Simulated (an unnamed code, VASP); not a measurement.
# One calculation of Na4Hg, two programs

```xyz
5
Lattice="10.4677 0.0000 0.0000 -5.2338 9.0653 0.0000 0.0000 0.0000 3.4607" Properties=species:S:1:pos:R:3 pbc="T T T"
Na    2.9965    4.3135    1.7304
Na    5.2338    0.4383    1.7304
Na    7.4712    4.3135    1.7304
Na    0.0000    6.0435    1.7304
Hg    5.2338    3.0218    0.0000
```

Alike in both runs: functional PBE; k mesh 6 × 6 × 12; occupations gaussian, width 0.1 eV; no spin polarisation.

The unnamed code relaxed the structure, and its values are those at the end. VASP's run is a single point on that final structure, the one shown.

|  | VASP | unnamed code |
| --- | --- | --- |
| version | VASP 6.6.1 | unnamed code |
| potentials or method | VASP PAW PBE potentials, release 64 (Na_pv, Hg) | scalar-relativistic, plane waves, PAW |
| plane-wave cutoff (eV) | 520 | 420 |
| valence electrons in the cell | 40 | 56 |

```csv
,VASP,unnamed code,unnamed code less VASP
gap on the k mesh at the Fermi level (eV),none,none,-
pressure (GPa),0.0,0.0,+0.01
```

A gap of «none» marks a metal or a gap that the smearing closes. With one functional, cell and mesh, what is left measures potentials, basis and numerics. VASP's potentials hold 40 valence electrons a cell and the unnamed code's 56, so a difference there can come from the potentials and not from the codes.

Neither program's run includes spin-orbit coupling.

Time and hardware:

|  | unnamed code | VASP |
| --- | --- | --- |
| wall time | 146 s | not given |
| run on | 1 thread | 1 core |
| processor | Intel Xeon 6975P-C (Granite Rapids) | AMD EPYC 9R45 (Zen 5) |
| launch command | `dft run input.yaml --threads 1 --pin off --max-ram 2560MiB --backend cpu --events-out ev --progress --plain --runs-dir out` | `mpirun -np 1 vasp_std > vasp.out` |

Each time is that of a single run on a shared host, so it is rough. The unnamed code's time covers its whole relaxation, of 5 steps. The unnamed code was a development build. These times show the scale of the cost.
